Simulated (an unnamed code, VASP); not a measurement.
**Two plane-wave programs on KC**

File INCAR:

```
SYSTEM = KC
  PREC = Accurate
  ENCUT = 600
  EDIFF = 1E-6
  ISMEAR = -1
  SIGMA = 0.1
  LREAL = .FALSE.
  LASPH = .TRUE.
  NELM = 120
  ALGO = Normal
  ISIF = 2
  LWAVE = .FALSE.
  LCHARG = .FALSE.
  GGA = PE
  NBANDS = 14
  GGA_COMPAT = .FALSE.
```

Contents of KPOINTS:

```
Automatic mesh
0
G
  6 6 6
  0 0 0
```

File POSCAR:

```
KC
1.0
    0.0000000000      2.7674250000      2.7674250000
    2.7674250000      0.0000000000      2.7674250000
    2.7674250000      2.7674250000      0.0000000000
K C
1 1
Direct
    0.0000000000      0.0000000000      0.0000000000
    0.2500000000      0.2500000000      0.2500000000
```

Input for the unnamed code:

```yaml
crystal:
  lattice:
    - [0.0, 2.767425, 2.767425]
    - [2.767425, 0.0, 2.767425]
    - [2.767425, 2.767425, 0.0]
  atoms:
    - { symbol: K, position: [0.0, 0.0, 0.0] }
    - { symbol: C, position: [0.25, 0.25, 0.25] }
  symmetry: { tolerance: 0.0003 }
kpoints:
  mp_grid: { grid: [6, 6, 6], shift: [0, 0, 0] }
magnetization:
  spin_polarized: false
scf:
  occupations: { method: fermi_dirac }
hamiltonian:
  pseudopotentials: { kind: paw }
  xc: pbe
basis:
  ecutwfc: 420
output:
  forces: true
  stress: true
  eigenvalues: true
```

Alike in both runs: task single point; functional PBE; k mesh 6 × 6 × 6; no spin polarisation.

```csv
,VASP,unnamed code
version,VASP 6.6.1,unnamed code
potentials or method,"VASP PAW PBE potentials, release 64 (K_sv, C), cutoff 600 eV",PAW plane waves
occupations,"fermi-dirac, width 0.1 eV",fermi-dirac
valence electrons in the cell,13,13
```

|  | VASP | unnamed code | unnamed code less VASP |
| --- | --- | --- | --- |
| gap on the k mesh at the Fermi level (eV) | none | none | - |
| pressure (GPa) | 16.0 | 15.6 | -0.40 |

A gap of «none» marks a metal or a gap that the smearing closes.

Cost of the runs:

- unnamed code: 1 s of wall time on 1 thread of an Arm Neoverse V2, started by `dft run input.yaml --threads 1 --pin off --max-ram 2560MiB --backend cpu --events-out ev --progress --plain --runs-dir out`.

Each run was timed once on a shared host, so it is rough. A run may also have computed things that aren't shown. The unnamed code was a development build. These times show the scale of the cost.
